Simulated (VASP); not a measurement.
# C (I4_122) in VASP: further runs

C is run at these levels: PBE; tasks: single point.

All numbers are computed with VASP 6.6.1; they aren't measurements. Logs are shortened: lines on timing, memory, paths and dates and some standing lists are left out, and cuts for length are marked.

## (1) The cell of the first run

The structure is tetragonal, space group I4_122 (No. 98). Conventional cell: a = 2.777 Å, b = 2.777 Å, c = 5.539 Å, α = 90.00°, β = 90.00°, γ = 90.00°. Within 1.9 Å of C (site symmetry 2) lie 4 C at 1.45 to 1.59 Å.

The cell was generated, and may not be a known phase.

## (2) Single point, PBE

INCAR reads:

```
SYSTEM = C
ALGO     = Normal         ! electronic algorithm
EDIFF    = 1E-6           ! SCF threshold, eV
ENCUT    = 520            ! plane-wave cutoff, eV
GGA      = PE             ! functional
ISIF     = 2              ! what is computed and relaxed
ISMEAR   = 0              ! smearing method
LASPH    = .True.         ! aspherical terms in the spheres
LCHARG   = .False.        ! write CHGCAR
LREAL    = .False.        ! projectors in reciprocal space
LWAVE    = .False.        ! write WAVECAR
NBANDS   = 16             ! bands
NELM     = 80             ! most SCF steps
PREC     = Accurate       ! precision mode
SIGMA    = 0.1            ! smearing width, eV
```

KPOINTS reads:

```
k-points
0
Gamma
  8 8 8
  0 0 0
```

POSCAR reads:

```
C
1.0
   -1.3885943000      1.3885943000      2.7695623600
    1.3885943000     -1.3885943000      2.7695623600
    1.3885943000      1.3885943000     -2.7695623600
C
4
Direct
    0.3750000000      0.9863820100      0.1113820100
    0.7363820100      0.1250000000      0.1113820100
    0.0136179900      0.6250000000      0.8886179900
    0.8750000000      0.2636179900      0.8886179900
```

Potentials or basis: VASP PAW PBE potentials, release 64 (C).

On the command line:

```
cat potpaw_PBE.64/C/POTCAR > POTCAR
mpirun -np 1 vasp_std > vasp.out
```

OUTCAR:

```text
SYSTEM = C
   EDIFF = 1E-6
   ENCUT = 520
   GGA = PE
   ISIF = 2
   ISMEAR = 0
   LASPH = .True.
   LREAL = .False.
   NELM = 80
   PREC = Accurate

 ion  position               nearest neighbor table
   1  0.375  0.986  0.111-   3 1.45   2 1.45   4 1.59   4 1.59   2 2.06   3 2.06
   2  0.736  0.125  0.111-   1 1.45   4 1.45   3 1.59   3 1.59   1 2.06   4 2.06
   3  0.014  0.625  0.889-   1 1.45   4 1.45   2 1.59   2 1.59   4 2.06   1 2.06
   4  0.875  0.264  0.889-   2 1.45   3 1.45   1 1.59   1 1.59   3 2.06   2 2.06

  LATTYP: Found a body centered tetragonal cell.
 ALAT       =     2.7771886000
 C/A-ratio  =     1.9945079423

  Lattice vectors:

 A1 = (  -1.3885943000,   1.3885943000,   2.7695623600)
 A2 = (   1.3885943000,  -1.3885943000,   2.7695623600)
 A3 = (   1.3885943000,   1.3885943000,  -2.7695623600)

Analysis of symmetry for initial positions (statically):
=====================================================================
 Subroutine PRICEL returns:
 Original cell was already a primitive cell.

 Routine SETGRP: Setting up the symmetry group for a
 body centered tetragonal supercell.

 Subroutine GETGRP returns: Found  8 space group operations
 (whereof  4 operations were pure point group operations)
 out of a pool of 16 trial point group operations.

The static configuration has the point symmetry D_2 .
 The point group associated with its full space group is D_4 .

Analysis of symmetry for dynamics (positions and initial velocities):
=====================================================================
 Subroutine PRICEL returns:
 Original cell was already a primitive cell.

 Routine SETGRP: Setting up the symmetry group for a
 body centered tetragonal supercell.

 Subroutine GETGRP returns: Found  8 space group operations
 (whereof  4 operations were pure point group operations)
 out of a pool of 16 trial point group operations.

The dynamic configuration has the point symmetry D_2 .
 The point group associated with its full space group is D_4 .

 Subroutine INISYM returns: Found  8 space group operations
 (whereof  4 operations are pure point group operations),
 and found     1 'primitive' translations

----------------------------------------------------------------------------------------

                                     Primitive cell

  volume of cell :      21.3610

[... 93 lines left out ...]
   LREAL  =      F    real-space projection
   EDIFFG = 0.1E-04   stopping-criterion for IOM
   NSW    =      0    number of steps for IOM
   IBRION =     -1    ionic relax: 0-MD 1-quasi-New 2-CG
   NFREE  =      0    steps in history (QN), initial steepest desc. (CG)
   ISIF   =      2    stress and relaxation
   ISYM   =      2    0-nonsym 1-usesym 2-fastsym
   POTIM  = 0.5000    time-step for ionic-motion
   TEBEG  =    0.0;   TEEND  =   0.0 temperature during run
   PSTRESS=    0.0 pullay stress
   NELECT =      16.0000    total number of electrons
   NUPDOWN=      -1.0000    fix difference up-down
   EMIN   =  10.00;   EMAX   =-10.00  energy-range for DOS
   EFERMI =   0.00;   METHOD = LEGACY
   ISMEAR =     0;   SIGMA  =   0.10  broadening in eV -4-tet -1-fermi 0-gaus
   EFERMI_NEDOS =   21; number of points for ismear=-14 and -15
   IALGO  =     38    algorithm
   IMIX   =      4    mixing-type and parameters
     AMIX     =   0.40;   BMIX     =  1.00
     AMIX_MAG =   1.60;   BMIX_MAG =  1.00
  volume/ion in A,a.u.               =       5.34        36.04
  Fermi-wavevector in a.u.,A,eV,Ry     =   1.486760  2.809569 30.075069  2.210455
  Thomas-Fermi vector in A             =   2.600006
   LORBIT       =      0    0 simple, 1 ext, 2 COOP (PROOUT), +10 PAW based schemes
   GGA     = PE    functional components
   LHFCALC =     F    Hartree Fock is set to
   AEXX    =    0.0000 exact exchange contribution
   IVDW    =     0    specifies the selected vdW correction
   LEPSILON=     F    determine dielectric tensor
   LRPA    =     F    only Hartree local field effects (RPA)
 non-spin polarized calculation
 Gauss-broadening in eV      SIGMA  =   0.10
  energy-cutoff  :      520.00
  volume of cell :       21.36
 maximum number of plane-waves:       598
 NGX is ok and might be reduce to    28

 number of electron      16.0000000 magnetization

 Free energy of the ion-electron system (eV)
  ---------------------------------------------------
  ext. energy  EPLUGINS =         0.00000000
  ---------------------------------------------------
  free energy    TOTEN  =       -28.66509764 eV

  energy without entropy =      -28.66178279  energy(sigma->0) =      -28.66344022

 E-fermi :  11.5203     XC(G=0): -13.6228

 val. band max:       11.5109587406   @ k =  -0.1250   0.2500   0.1250
 cond. band min:      11.5497141322   @ k =  -0.2500   0.5000   0.2500
 fundamental gap:      0.0387553916
 Fermi energy:        11.5203455677

 k-point     1 :       0.0000    0.0000    0.0000
  band No.  band energies     occupation
      1     -12.2203      2.00000
      2      -1.8553      2.00000
      3       3.4536      2.00000
      4       3.4536      2.00000
      5       4.3148      2.00000
      6       4.8407      2.00000
[... 433 lines left out ...]
      3      -1.2016      2.00000
      4       0.2690      2.00000
      5       1.8365      2.00000
      6       4.0135      2.00000
[... 8 lines left out ...]
     15      27.0767      0.00000
     16      27.0868      0.00000

 [... further k-points ...]

------------------------ aborting loop because EDIFF is reached ----------------------------------------

  FORCE on cell =-STRESS in cart. coord.  units (eV):
  Direction    XX          YY          ZZ          XY          YZ          ZX
  --------------------------------------------------------------------------------------
  -------------------------------------------------------------------------------------
  Total        6.8667717      6.8667717     17.5636606      0.0000000      0.0000000      0.0000000
  in kB      515.0404008    515.0404008   1317.3577231      0.0000000      0.0000000      0.0000000
  external PRESSURE =     782.4795082 kB  Pullay stress =       0.0000000 kB

 VOLUME and BASIS-vectors are now :
 -----------------------------------------------------------------------------
  energy-cutoff  :      520.00
  volume of cell :       21.36
      direct lattice vectors                 reciprocal lattice vectors
    -1.388594300  1.388594300  2.769562360     0.000000000  0.360076374  0.180533938
     1.388594300 -1.388594300  2.769562360     0.360076374  0.000000000  0.180533938
     1.388594300  1.388594300 -2.769562360     0.360076374  0.360076374  0.000000000

 POSITION                                       TOTAL-FORCE (eV/Angst)
 -----------------------------------------------------------------------------------
      1.00363     -0.69430      3.46195         1.979717      0.000000     -0.000000
     -0.69430      1.00363      2.07717         0.000000      1.979717     -0.000000
      2.08289      0.38497     -0.69239         0.000000     -1.979717      0.000000
      0.38497      2.08289      0.69239        -1.979717      0.000000      0.000000
 -----------------------------------------------------------------------------------
    total drift:                               -0.000000      0.000000     -0.000000

  FREE ENERGIE OF THE ION-ELECTRON SYSTEM (eV)
  ---------------------------------------------------
  free  energy   TOTEN  =       -28.6650976425 eV

  energy  without entropy=      -28.6617827917  energy(sigma->0) =      -28.66344022
```

OSZICAR:

```text
N       E                     dE             d eps       ncg     rms          rms(c)
DAV:   1     0.236418708535E+02    0.23642E+02   -0.81971E+03  1888   0.973E+02
DAV:   2    -0.286529006843E+02   -0.52295E+02   -0.47952E+02  2600   0.186E+02
DAV:   3    -0.300484732706E+02   -0.13956E+01   -0.13906E+01  2264   0.262E+01
DAV:   4    -0.300536438702E+02   -0.51706E-02   -0.51700E-02  2528   0.191E+00
DAV:   5    -0.300536798073E+02   -0.35937E-04   -0.35937E-04  2280   0.135E-01    0.817E+00
DAV:   6    -0.289737339250E+02    0.10799E+01   -0.69531E-01  2520   0.570E+00    0.475E+00
DAV:   7    -0.286626388104E+02    0.31110E+00   -0.65662E-01  2512   0.575E+00    0.128E+00
DAV:   8    -0.286650547641E+02   -0.24160E-02   -0.30921E-02  2048   0.127E+00    0.863E-02
DAV:   9    -0.286650807492E+02   -0.25985E-04   -0.58637E-04  2584   0.191E-01    0.421E-02
DAV:  10    -0.286650955288E+02   -0.14780E-04   -0.60528E-05  2440   0.589E-02    0.954E-03
DAV:  11    -0.286650975581E+02   -0.20293E-05   -0.28242E-06  2496   0.141E-02    0.681E-03
DAV:  12    -0.286650976425E+02   -0.84435E-07   -0.46980E-07  1224   0.525E-03
   1 F= -.28665098E+02 E0= -.28663440E+02  d E =-.331485E-02
```

stdout:

```text
POSCAR found type information on POSCAR C
 POSCAR found :  1 types and       4 ions
 scaLAPACK will be used
 LDA part: xc-table for (Slater+PW92), standard interpolation
 POSCAR, INCAR and KPOINTS ok, starting setup
 FFT: planning ... GRIDC
 FFT: planning ... GRID_SOFT
 FFT: planning ... GRID
 WAVECAR not read
 entering main loop
```

Run time: 25 s. Hardware: 1 thread of Intel Xeon 8481C, shared host; peak memory 0.15 GiB.

What came out:

```
Free energy            : -28.6651 eV
Pressure               : 78.2 GPa
Largest force          : 1.980 eV/Å
Band gap on the k mesh : zero (bands 8 and 9 overlap by 1.28 eV)
```

Forces in eV/Å, atoms in the order of the input:
```
C    1.980  0.000  0.000
C    0.000  1.980  0.000
C    0.000 -1.980  0.000
C   -1.980  0.000  0.000
```

Stress tensor (GPa, compression positive):
```
 51.50   0.00   0.00
  0.00  51.50   0.00
  0.00   0.00 131.74
```

Levels at points of the mesh, in eV from the Fermi level:
| k point | band 6 | band 7 | band 8 | band 9 | band 10 | band 11 |
| --- | --- | --- | --- | --- | --- | --- |
| (0.00, 0.00, 0.00) | -6.68 | -6.18 | -3.21 | 0.46 | 1.70 | 1.70 |
| (0.50, 0.00, 0.00) | -5.04 | -3.29 | -1.27 | 0.97 | 2.79 | 7.64 |
| (0.50, 0.50, 0.00) | -10.44 | -5.79 | -1.49 | 3.32 | 6.78 | 8.60 |
| (0.50, 0.50, 0.50) | -4.85 | -1.94 | 0.97 | 0.97 | 7.40 | 8.14 |

Caveat: the stress differs along the axes, from 52 to 132 GPa; forces of over 1 eV/Å act on the atoms, so gaps and moduli don't describe the material at rest.

## (3) Single point, PBE, collinear spin

INCAR reads:

```
SYSTEM = C
PREC = Accurate
ENCUT = 520
EDIFF = 1E-6
ISMEAR = 0
SIGMA = 0.1
LREAL = .False.
LASPH = .True.
NELM = 150
ALGO = Normal
ISIF = 2
LWAVE = .False.
LCHARG = .False.
ISPIN = 2
MAGMOM = 1 1 1 1
LORBIT = 11
GGA = PE
NBANDS = 20
```

KPOINTS reads:

```
Automatic mesh
0
Gamma
  8 8 8
  0 0 0
```

POSCAR is that of step 2.

Potentials or basis: VASP PAW PBE potentials, release 64 (C).

On the command line:

```
cat potpaw_PBE.64/C/POTCAR > POTCAR
mpirun -np 1 vasp_std > vasp.out
```

Wall time 72 s (1 thread of Intel Xeon 8481C, shared host); peak memory 0.18 GiB.

It converged, with:

```yaml
Free_energy: -28.6651 eV
Pressure: 78.3 GPa
Largest_force: 1.980 eV/Å
Band_gap_on_the_k_mesh: zero (filled and empty bands overlap)
Net_moment: 0.00 μB per cell
Valence_electrons_inside_the_program's_atomic_spheres: C 2.62
```

Forces in eV/Å, atoms in the order of the input:
```
C    1.980  0.000  0.000
C    0.000  1.980  0.000
C    0.000 -1.980  0.000
C   -1.980  0.000  0.000
```

Stress tensor (GPa, compression positive):
```
 51.51   0.00   0.00
  0.00  51.51   0.00
  0.00   0.00 131.73
```

Levels at points of the mesh, in eV from the Fermi level:
Spin up:
| k point | band 4 | band 5 | band 6 | band 7 | band 8 | band 9 | band 10 | band 11 | band 12 | band 13 |
| --- | --- | --- | --- | --- | --- | --- | --- | --- | --- | --- |
| (0.00, 0.00, 0.00) | -8.07 | -7.21 | -6.68 | -6.18 | -3.21 | 0.46 | 1.70 | 1.70 | 9.88 | 9.88 |
| (0.50, 0.00, 0.00) | -11.23 | -6.91 | -5.04 | -3.29 | -1.27 | 0.97 | 2.79 | 7.64 | 8.86 | 10.14 |
| (0.50, 0.50, 0.00) | -10.95 | -10.65 | -10.44 | -5.79 | -1.49 | 3.32 | 6.78 | 8.60 | 12.26 | 12.30 |
| (0.50, 0.50, 0.50) | -9.05 | -9.05 | -4.85 | -1.94 | 0.97 | 0.97 | 7.40 | 8.14 | 8.14 | 8.88 |
Spin down:
```
           k point  band 6  band 7  band 8  band 9  band 10  band 11
(0.00, 0.00, 0.00)   -6.68   -6.18   -3.21    0.46     1.70     1.70
(0.50, 0.00, 0.00)   -5.04   -3.29   -1.27    0.97     2.79     7.64
(0.50, 0.50, 0.00)  -10.44   -5.79   -1.49    3.32     6.78     8.60
(0.50, 0.50, 0.50)   -4.85   -1.94    0.97    0.97     7.40     8.14
```

Caveat: the stress differs along the axes, from 52 to 132 GPa; forces of over 1 eV/Å act on the atoms, so gaps and moduli don't describe the material at rest.

## (4) Single point, PBE, collinear spin

This run uses another cell than the first one, of 6.29 Å³/atom.

INCAR reads:

```
SYSTEM = C
PREC = Accurate
ENCUT = 520
EDIFF = 1E-6
ISMEAR = 0
SIGMA = 0.1
LREAL = .FALSE.
LASPH = .TRUE.
NELM = 150
ALGO = Normal
ISIF = 2
LWAVE = .FALSE.
LCHARG = .FALSE.
ISPIN = 2
MAGMOM = 1 1 1 1
LORBIT = 11
GGA = PE
NBANDS = 20
```

KPOINTS reads:

```
regular mesh
0
G
  8 8 8
  0 0 0
```

POSCAR reads:

```
C
1.0
   -1.4573983733      1.4573983733      2.9632540511
    1.4573983733     -1.4573983733      2.9632540511
    1.4573983733      1.4573983733     -2.9632540511
C
4
Direct
    0.3750000000      0.0010115832      0.1260115832
    0.7510115832      0.1250000000      0.1260115832
    0.9989884168      0.6250000000      0.8739884168
    0.8750000000      0.2489884168      0.8739884168
```

On the command line:

```
cat potpaw_PBE.64/C/POTCAR > POTCAR
mpirun -np 1 vasp_std > vasp.out
```

It took 72 s on 1 thread of Intel Xeon 8481C, shared host; peak memory 0.18 GiB.

It converged, with:

```yaml
Free_energy: -29.7064 eV
Pressure: 0.5 GPa
Largest_force: 0.004 eV/Å
Band_gap_on_the_k_mesh: zero (filled and empty bands overlap)
Net_moment: 0.00 μB per cell
Valence_electrons_inside_the_program's_atomic_spheres: C 2.44
```

Forces on the atoms (eV/Å):
```
C    0.004  0.000  0.000
C    0.000  0.004  0.000
C    0.000 -0.004  0.000
C   -0.004  0.000  0.000
```

Stress tensor (GPa, compression positive):
```
0.44 0.00 0.00
0.00 0.44 0.00
0.00 0.00 0.62
```

Levels at points of the mesh, in eV from the Fermi level:
Spin up:
```csv
k point,band 5,band 6,band 7,band 8,band 9,band 10,band 11,band 12
"(0.00, 0.00, 0.00)",-7.10,-6.10,-5.57,-1.94,1.44,1.45,1.45,10.02
"(0.50, 0.00, 0.00)",-6.10,-4.22,-3.20,-0.92,0.67,3.79,6.42,8.27
"(0.50, 0.50, 0.00)",-8.94,-8.93,-4.40,-1.71,2.15,5.39,8.47,11.02
"(0.50, 0.50, 0.50)",-7.66,-3.39,-1.83,0.43,0.43,6.22,6.73,6.73
```
Spin down:
| k point | band 4 | band 5 | band 6 | band 7 | band 8 | band 9 | band 10 | band 11 | band 12 | band 13 |
| --- | --- | --- | --- | --- | --- | --- | --- | --- | --- | --- |
| (0.00, 0.00, 0.00) | -7.10 | -7.10 | -6.10 | -5.57 | -1.94 | 1.44 | 1.45 | 1.45 | 10.02 | 10.02 |
| (0.50, 0.00, 0.00) | -10.28 | -6.10 | -4.22 | -3.20 | -0.92 | 0.67 | 3.79 | 6.42 | 8.27 | 8.95 |
| (0.50, 0.50, 0.00) | -9.52 | -8.94 | -8.93 | -4.40 | -1.71 | 2.15 | 5.39 | 8.47 | 11.02 | 11.31 |
| (0.50, 0.50, 0.50) | -7.66 | -7.66 | -3.39 | -1.83 | 0.44 | 0.44 | 6.22 | 6.73 | 6.73 | 7.99 |

## (5) Summary

| spin | cell | gap on the mesh (eV) | pressure (GPa) | moment (μB) | largest force (eV/Å) |
| --- | --- | --- | --- | --- | --- |
| off | a = 3.395 Å, angles 131.7, 131.7, 70.7°, 4 atoms, atomic positions A | none | 78.2 | - | 1.98 |
| collinear | a = 3.395 Å, angles 131.7, 131.7, 70.7°, 4 atoms, atomic positions A | none | 78.3 | 0.00 | 1.98 |
| collinear | a = 3.610 Å, angles 132.4, 132.4, 69.6°, 4 atoms, atomic positions B | none | 0.5 | 0.00 | - |

Alike in all rows: task single point; level PBE; potentials or basis VASP PAW PBE potentials, release 64 (C); k mesh 8 × 8 × 8; cutoff (eV) 520; smearing gaussian 0.1 eV.

Caveats: the stress differs along the axes, from 52 to 132 GPa (at least some runs); forces of over 1 eV/Å act on the atoms, so gaps and moduli don't describe the material at rest (at least some runs).

Total energies depend on the potentials used, so only differences within one code and one set of settings carry meaning.

The gap in the log of VASP goes by the Fermi energy; the results here count the filled bands.